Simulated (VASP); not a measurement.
The system is Pt.

```
Pt
1.0
     0.00000    1.95790    1.95790
     1.95790    0.00000    1.95790
     1.95790    1.95790    0.00000
Pt
1
Direct
  0.00000 0.00000 0.00000
```

| Item | Value |
| --- | --- |
| Program | VASP 6.6.1 |
| Task | relaxation of cell and atoms |
| Functional | PBE |
| Potentials or basis | VASP PAW PBE potentials, release 64 (Pt) |
| Cutoff | 500 eV |
| k mesh | 8 × 8 × 8 |
| Occupations | gaussian, width 0.1 eV |
| Spin | no spin polarisation |

At the start: pressure 10.3 GPa; volume 15.01 Å³/atom.

**Question.** Where does the relaxation end?

**Answer.** Over 3 steps the energy falls by 17.2 meV/atom and the volume is 15.59 Å³/atom (+3.9 %); space group Fm-3m (No. 225, to 0.1 Å) before and after.

The path:
```csv
step,energy change (eV),largest force (eV/Å),pressure (GPa),volume (Å³)
1,0.0000,0.0000,10.27,15.01
2,0.0885,0.0000,-18.45,17.20
3,-0.0172,0.0000,-0.33,15.59
```

Final structure:
```
CELL_PARAMETERS angstrom
0.00000 1.98296 1.98296
1.98296 0.00000 1.98296
1.98296 1.98296 0.00000
ATOMIC_POSITIONS crystal
Pt 0.00000 0.00000 0.00000
```

The PBE cell relaxation behind this took 8.6 s (wall time) on one MPI rank of Intel Xeon 8259CL. The command was `mpirun -np 1 vasp_std > vasp.out`. The host was shared with other jobs, which can slow a run.
